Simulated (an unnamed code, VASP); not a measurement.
# Two plane-wave programs on MgS

The input POSCAR:

```
MgS
1.0
    0.0000000000      2.6151298944      2.6151298944
    2.6151298944      0.0000000000      2.6151298944
    2.6151298944      2.6151298944      0.0000000000
Mg S
1 1
Direct
    0.0000000000      0.0000000000      0.0000000000
    0.5000000000      0.5000000000      0.5000000000
```

File INCAR.step1:

```
SYSTEM = MgS
PREC = Accurate
ENCUT = 660
ISMEAR = 0
SIGMA = 0.02
LREAL = .FALSE.
LASPH = .TRUE.
NELM = 120
NBANDS = 11
GGA = PE
ALGO = Normal
EDIFF = 1E-5
LWAVE = .TRUE.
LCHARG = .FALSE.
GGA_COMPAT = .FALSE.
```

INCAR.step2

```
SYSTEM = MgS
PREC = Accurate
ENCUT = 660
EDIFF = 1E-6
ISMEAR = 0
SIGMA = 0.02
LREAL = .FALSE.
LASPH = .TRUE.
NELM = 120
ALGO = Normal
ISIF = 2
LWAVE = .FALSE.
LCHARG = .FALSE.
METAGGA = R2SCAN
LMIXTAU = .TRUE.
NBANDS = 11
ISTART = 1
GGA_COMPAT = .FALSE.
```

File KPOINTS:

```
regular mesh
0
G
  8 8 8
  0 0 0
```

Input for the unnamed code:

```yaml
crystal:
  lattice:
    - [0.0, 2.6151298944, 2.6151298944]
    - [2.6151298944, 0.0, 2.6151298944]
    - [2.6151298944, 2.6151298944, 0.0]
  atoms:
    - { symbol: Mg, position: [0.0, 0.0, 0.0] }
    - { symbol: S, position: [0.5, 0.5, 0.5] }
basis:
  ecutwfc: 500
kpoints:
  mp_grid: { grid: [8, 8, 8] }
  band_path: { path: [VBM, CBM], npoints: 2 }
hamiltonian:
  xc: r2scan
scf:
  occupations: { method: gaussian, width: 0.02 }
output:
  forces: false
  stress: false
  eigenvalues: true
checkpoint:
  read: start.run
  write: ck
  compress: false
  write_wavefunctions: false
  write_every: 100000
```

Alike in both runs: task single point; functional r2SCAN; k mesh 8 × 8 × 8; occupations gaussian, width 0.02 eV; no spin polarisation.

```csv
,VASP,unnamed code
version,VASP 6.6.1,unnamed code
potentials or method,"VASP PAW PBE potentials, release 64 (Mg, S)","scalar-relativistic, plane waves, PAW"
plane-wave cutoff (eV),660,500
valence electrons in the cell,8,16
```

```tsv
	VASP	unnamed code	unnamed code less VASP
gap on the k mesh at the Fermi level (eV)	3.40	3.43	+0.030
least direct gap on the mesh (eV)	4.48	4.51	+0.026
```

VASP's potentials were made for PBE, not for r2SCAN. With one functional, cell and mesh, what is left measures potentials, basis and numerics. VASP's potentials hold 8 valence electrons a cell and the unnamed code's 16, so a difference there can come from the potentials and not from the codes.

Time and hardware:

|  | unnamed code | VASP |
| --- | --- | --- |
| wall time | 7.7 s | not given |
| run on | 1 thread | 1 core |
| processor | Intel Xeon at 2.5 GHz (Skylake/Cascade Lake) | Intel Xeon 8259CL |
| launch command | `dft run input.yaml --threads 1 --pin off --max-ram 2560MiB --backend cpu --events-out ev --progress --plain --runs-dir out` | `mpirun -np 1 vasp_std > vasp.out` |

Each time is that of a single run on a host shared with other jobs, which can slow it. A run may also have computed things that aren't shown. The unnamed code was a development build.
